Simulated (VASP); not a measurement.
# As (Im-3m) in VASP: notebook

As is run at these levels: PBE; tasks: electric field gradients.

All numbers are computed with VASP 6.6.1; they aren't measurements. Logs are shortened: lines on timing, memory, paths and dates and some standing lists are left out, and cuts for length are marked.

### Step 1. The cell of the first run

Symmetry: Im-3m, No. 229, cubic system. The conventional cell has a = 3.368 Å, b = 3.368 Å, c = 3.368 Å, α = 90.00°, β = 90.00°, γ = 90.00°. Within 3.8 Å of As (site symmetry m-3m) lie 14 As at 2.92 to 3.37 Å.

### Step 2. Electric field gradients, PBE

INCAR reads:

```
SYSTEM = As
ALGO = Normal ; EDIFF = 1E-8
ENCUT = 520 ; GGA = PE
ISIF = 2 ; ISMEAR = -1
LASPH = .True. ; LCHARG = .False.
LEFG = .True. ; LREAL = .False.
LWAVE = .False. ; NBANDS = 8
NELM = 60 ; PREC = Accurate
SIGMA = 0.05
```

KPOINTS reads:

```
k-points
0
Gamma
  16 16 16
  0 0 0
```

POSCAR reads:

```
As
1.0
   -1.6839830485      1.6839830485      1.6839830485
    1.6839830485     -1.6839830485      1.6839830485
    1.6839830485      1.6839830485     -1.6839830485
As
1
Direct
    0.0000000000      0.0000000000      0.0000000000
```

Potentials or basis: VASP PAW PBE potentials, release 64 (As).

On the command line:

```bash
$ cat potpaw_PBE.64/As/POTCAR > POTCAR
$ mpirun -np 1 vasp_std > vasp.out
```

OUTCAR:

```text
SYSTEM = As
   EDIFF = 1E-8
   ENCUT = 520
   GGA = PE
   ISIF = 2
   ISMEAR = -1
   LASPH = .True.
   LREAL = .False.
   NELM = 60
   PREC = Accurate

 ion  position               nearest neighbor table
   1  0.000  0.000  0.000-

  LATTYP: Found a body centered cubic cell.
 ALAT       =     3.3679660970

  Lattice vectors:

 A1 = (  -1.6839830485,   1.6839830485,   1.6839830485)
 A2 = (   1.6839830485,  -1.6839830485,   1.6839830485)
 A3 = (   1.6839830485,   1.6839830485,  -1.6839830485)

Analysis of symmetry for initial positions (statically):
=====================================================================
 Subroutine PRICEL returns:
 Original cell was already a primitive cell.

 Routine SETGRP: Setting up the symmetry group for a
 body centered cubic supercell.

 Subroutine GETGRP returns: Found 48 space group operations
 (whereof 48 operations were pure point group operations)
 out of a pool of 48 trial point group operations.

The static configuration has the point symmetry O_h .

Analysis of symmetry for dynamics (positions and initial velocities):
=====================================================================
 Subroutine PRICEL returns:
 Original cell was already a primitive cell.

 Routine SETGRP: Setting up the symmetry group for a
 body centered cubic supercell.

 Subroutine GETGRP returns: Found 48 space group operations
 (whereof 48 operations were pure point group operations)
 out of a pool of 48 trial point group operations.

The dynamic configuration has the point symmetry O_h .

 Subroutine INISYM returns: Found 48 space group operations
 (whereof 48 operations are pure point group operations),
 and found     1 'primitive' translations

----------------------------------------------------------------------------------------

                                     Primitive cell

  volume of cell :      19.1017

  direct lattice vectors                    reciprocal lattice vectors
    -1.683983049  1.683983049  1.683983049     0.000000000  0.296915103  0.296915103
     1.683983049 -1.683983049  1.683983049     0.296915103  0.000000000  0.296915103
     1.683983049  1.683983049 -1.683983049     0.296915103  0.296915103  0.000000000

  length of vectors
     2.916744199  2.916744199  2.916744199     0.419901365  0.419901365  0.419901365

  position of ions in fractional coordinates (direct lattice)
     0.000000000  0.000000000  0.000000000

  ion indices of the primitive-cell ions
   primitive index   ion index
                 1           1

----------------------------------------------------------------------------------------

 KPOINTS: k-points

Automatic generation of k-mesh.
 Grid dimensions read from file:
 generate k-points for:   16   16   16

 Generating k-lattice:

  Cartesian coordinates                     Fractional coordinates (reciprocal lattice)
     0.000000000  0.018557194  0.018557194     0.062500000  0.000000000  0.000000000
     0.018557194  0.000000000  0.018557194     0.000000000  0.062500000  0.000000000
     0.018557194  0.018557194  0.000000000     0.000000000  0.000000000  0.062500000

  Length of vectors
     0.026243835  0.026243835  0.026243835

  Shift w.r.t. Gamma in fractional coordinates (k-lattice)
     0.000000000  0.000000000  0.000000000

 Subroutine IBZKPT returns following result:
 ===========================================

 Found    145 irreducible k-points:

 Following reciprocal coordinates:
            Coordinates               Weight
  0.000000  0.000000  0.000000      1.000000
  0.062500  0.000000  0.000000     12.000000
  0.125000  0.000000  0.000000     12.000000
  0.187500  0.000000  0.000000     12.000000
  0.250000  0.000000  0.000000     12.000000
  0.312500  0.000000  0.000000     12.000000
[... 16 lines left out ...]
  0.187500  0.187500  0.000000     24.000000
  0.250000  0.187500  0.000000     48.000000
 [... further k-points ...]
   k-points           NKPTS =    145   k-points in BZ     NKDIM =    145   number of bands    NBANDS=      8
   number of dos      NEDOS =    301   number of ions     NIONS =      1
   total plane-waves  NPLWV =  13824
   dimension x,y,z NGX =    24 NGY =   24 NGZ =   24
   dimension x,y,z NGXF=    48 NGYF=   48 NGZF=   48
   ions per type =               1
   NGX,Y,Z   is equivalent  to a cutoff of  13.68, 13.68, 13.68 a.u.
   NGXF,Y,Z  is equivalent  to a cutoff of  27.36, 27.36, 27.36 a.u.
 SYSTEM =  As
   PREC   = accura    normal or accurate (medium, high low for compatibility)
   ISTART =      0    job   : 0-new  1-cont  2-samecut
   ICHARG =      2    charge: 1-file 2-atom 10-const
   ISPIN  =      1    spin polarized calculation?
   LNONCOLLINEAR =      F non collinear calculations
   LSORBIT =      F    spin-orbit coupling
   LASPH  =      T    aspherical Exc in radial PAW
   ENCUT  =  520.0 eV  38.22 Ry    6.18 a.u.   5.42  5.42  5.42*2*pi/ulx,y,z
   NELM   =     60;   NELMIN=  2; NELMDL= -5     # of ELM steps
   EDIFF  = 0.1E-07   stopping-criterion for ELM
   LREAL  =      F    real-space projection
   EDIFFG = 0.1E-06   stopping-criterion for IOM
   NSW    =      0    number of steps for IOM
   IBRION =     -1    ionic relax: 0-MD 1-quasi-New 2-CG
   NFREE  =      0    steps in history (QN), initial steepest desc. (CG)
   ISIF   =      2    stress and relaxation
   ISYM   =      2    0-nonsym 1-usesym 2-fastsym
   POTIM  = 0.5000    time-step for ionic-motion
   TEBEG  =    0.0;   TEEND  =   0.0 temperature during run
   PSTRESS=    0.0 pullay stress
   NELECT =       5.0000    total number of electrons
   NUPDOWN=      -1.0000    fix difference up-down
   EMIN   =  10.00;   EMAX   =-10.00  energy-range for DOS
   EFERMI =   0.00;   METHOD = LEGACY
   ISMEAR =    -1;   SIGMA  =   0.05  broadening in eV -4-tet -1-fermi 0-gaus
   EFERMI_NEDOS =   21; number of points for ismear=-14 and -15
   IALGO  =     38    algorithm
   IMIX   =      4    mixing-type and parameters
     AMIX     =   0.40;   BMIX     =  1.00
     AMIX_MAG =   1.60;   BMIX_MAG =  1.00
  volume/ion in A,a.u.               =      19.10       128.90
  Fermi-wavevector in a.u.,A,eV,Ry     =   1.047226  1.978970 14.921271  1.096682
  Thomas-Fermi vector in A             =   2.182097
   LORBIT       =      0    0 simple, 1 ext, 2 COOP (PROOUT), +10 PAW based schemes
   GGA     = PE    functional components
   LHFCALC =     F    Hartree Fock is set to
   AEXX    =    0.0000 exact exchange contribution
   IVDW    =     0    specifies the selected vdW correction
   LEPSILON=     F    determine dielectric tensor
   LRPA    =     F    only Hartree local field effects (RPA)
 non-spin polarized calculation
  energy-cutoff  :      520.00
  volume of cell :       19.10
 maximum number of plane-waves:       533
 NGX is ok and might be reduce to    24
   NGX = 11   NGY = 11   NGZ = 11

 number of electron       4.9999999 magnetization

 Free energy of the ion-electron system (eV)
  ---------------------------------------------------
  ext. energy  EPLUGINS =         0.00000000
  ---------------------------------------------------
  free energy    TOTEN  =        -4.23463137 eV

  energy without entropy =       -4.22965144  energy(sigma->0) =       -4.23214141

 E-fermi :   6.3410     XC(G=0): -10.7580

 val. band max:        6.3355461305   @ k =  -0.2500   0.2500   0.1875
 cond. band min:       6.3455603143   @ k =   0.3125   0.1875   0.1250
 fundamental gap:      0.0100141839
 Fermi energy:         6.3410467865

 k-point     1 :       0.0000    0.0000    0.0000
  band No.  band energies     occupation
      1      -8.6021      2.00000
      2      12.3030      0.00000
      3      12.3030      0.00000
      4      12.3030      0.00000
      5      19.4539      0.00000
      6      19.4539      0.00000
      7      19.4539      0.00000
      8      20.9713      0.00000

 k-point     2 :       0.0625    0.0000    0.0000
  band No.  band energies     occupation
      1      -8.5052      2.00000
      2      11.6258      0.00000
      3      12.0267      0.00000
      4      12.2443      0.00000
      5      18.9852      0.00000
      6      19.1455      0.00000
      7      19.9085      0.00000
      8      21.2635      0.00000

 k-point     3 :       0.1250    0.0000    0.0000
  band No.  band energies     occupation
      1      -8.2157      2.00000
      2      10.0068      0.00000
      3      11.3644      0.00000
      4      12.0750      0.00000
      5      18.0341      0.00000
      6      18.0738      0.00000
      7      21.1053      0.00000
      8      21.1397      0.00000

 k-point     4 :       0.1875    0.0000    0.0000
  band No.  band energies     occupation
      1      -7.7367      2.00000
      2       8.0080      0.00000
      3      10.5800      0.00000
      4      11.8191      0.00000
      5      16.8419      0.00000
      6      17.1573      0.00000
      7      21.1256      0.00000
      8      21.5088      0.00000

 k-point     5 :       0.2500    0.0000    0.0000
  band No.  band energies     occupation
      1      -7.0756      2.00000
      2       5.9289      1.99947
      3       9.8353      0.00000
      4      11.5185      0.00000
      5      15.8533      0.00000
      6      16.3629      0.00000
      7      21.3597      0.00000
      8      22.1117      0.00000
[... 177 lines left out ...]
 k-point    22 :       0.4375    0.1250    0.0000
  band No.  band energies     occupation
      1      -3.6682      2.00000
      2       0.2686      2.00000
      3       6.6534      0.00386
      4       9.7750      0.00000
      5      15.1071      0.00000
      6      17.3635      0.00000
      7      22.8416      0.00000
      8      23.7812      0.00000

 k-point    23 :       0.1875    0.1875    0.0000
  band No.  band energies     occupation
      1      -6.0647      2.00000
      2       4.5855      2.00000
      3       7.0907      0.00000
      4      10.2604      0.00000
      5      16.3870      0.00000
      6      17.7997      0.00000
      7      21.5311      0.00000
      8      22.6394      0.00000

 k-point    24 :       0.2500    0.1875    0.0000
  band No.  band energies     occupation
      1      -5.1958      2.00000
      2       3.1955      2.00000
      3       6.0387      1.99529
      4       9.8804      0.00000
      5      16.1952      0.00000
      6      18.1284      0.00000
      7      21.6734      0.00000
      8      23.9192      0.00000

 [... further k-points ...]

------------------------ aborting loop because EDIFF is reached ----------------------------------------

  FORCE on cell =-STRESS in cart. coord.  units (eV):
  Direction    XX          YY          ZZ          XY          YZ          ZX
  --------------------------------------------------------------------------------------
  -------------------------------------------------------------------------------------
  Total        0.0083042      0.0083042      0.0083042      0.0000000      0.0000000      0.0000000
  in kB        0.6965214      0.6965214      0.6965214      0.0000000      0.0000000      0.0000000
  external PRESSURE =       0.6965214 kB  Pullay stress =       0.0000000 kB

 VOLUME and BASIS-vectors are now :
 -----------------------------------------------------------------------------
  energy-cutoff  :      520.00
  volume of cell :       19.10
      direct lattice vectors                 reciprocal lattice vectors
    -1.683983049  1.683983049  1.683983049     0.000000000  0.296915103  0.296915103
     1.683983049 -1.683983049  1.683983049     0.296915103  0.000000000  0.296915103
     1.683983049  1.683983049 -1.683983049     0.296915103  0.296915103  0.000000000

 POSITION                                       TOTAL-FORCE (eV/Angst)
 -----------------------------------------------------------------------------------
      0.00000      0.00000      0.00000         0.000000     -0.000000      0.000000
 -----------------------------------------------------------------------------------
    total drift:                                0.000000      0.000000      0.000000

  FREE ENERGIE OF THE ION-ELECTRON SYSTEM (eV)
  ---------------------------------------------------
  free  energy   TOTEN  =        -4.2346313686 eV

  energy  without entropy=       -4.2296514441  energy(sigma->0) =       -4.23214141

 Electric field gradients (V/A^2)
---------------------------------------------------------------------
 ion       V_xx      V_yy      V_zz      V_xy      V_xz      V_yz
---------------------------------------------------------------------
   1       0.000    -0.000     0.000    -0.000    -0.000    -0.000
---------------------------------------------------------------------

 Electric field gradients after diagonalization (V/A^2)
 (convention: |V_zz| > |V_xx| > |V_yy|)
----------------------------------------------------------------------
 ion       V_xx      V_yy      V_zz     asymmetry (V_yy - V_xx)/ V_zz
----------------------------------------------------------------------
   1       0.000     0.000    -0.000       0.000
----------------------------------------------------------------------

           NMR quadrupolar parameters

 Cq : quadrupolar parameter    Cq=e*Q*V_zz/h
 eta: asymmetry parameters     (V_yy - V_xx)/ V_zz
 Q  : nuclear electric quadrupole moment in mb (millibarn)
----------------------------------------------------------------------
 ion       Cq(MHz)       eta       Q (mb)
----------------------------------------------------------------------
   1      -0.000       0.000       1.000
----------------------------------------------------------------------
```

Wall time 29 s (1 thread of Intel Xeon 8259CL, shared host); peak memory 0.15 GiB.

Results:

- Free energy: -4.2346 eV
- Pressure: 0.1 GPa

Levels at points of the mesh, in eV from the Fermi level:
```tsv
k point	band 1	band 2	band 3	band 4	band 5	band 6
(0.00, 0.00, 0.00)	-14.94	5.96	5.96	5.96	13.11	13.11
(0.50, 0.00, 0.00)	-10.23	-6.38	2.02	4.42	7.80	8.56
(0.50, 0.50, 0.50)	-6.60	-2.13	-2.13	-2.13	3.79	3.79
```

Caveat: without QUAD_EFG the Cq values of the log hold for a quadrupole moment of 1 mb, not for the nuclei.

(Continued in part 2 of 2.)
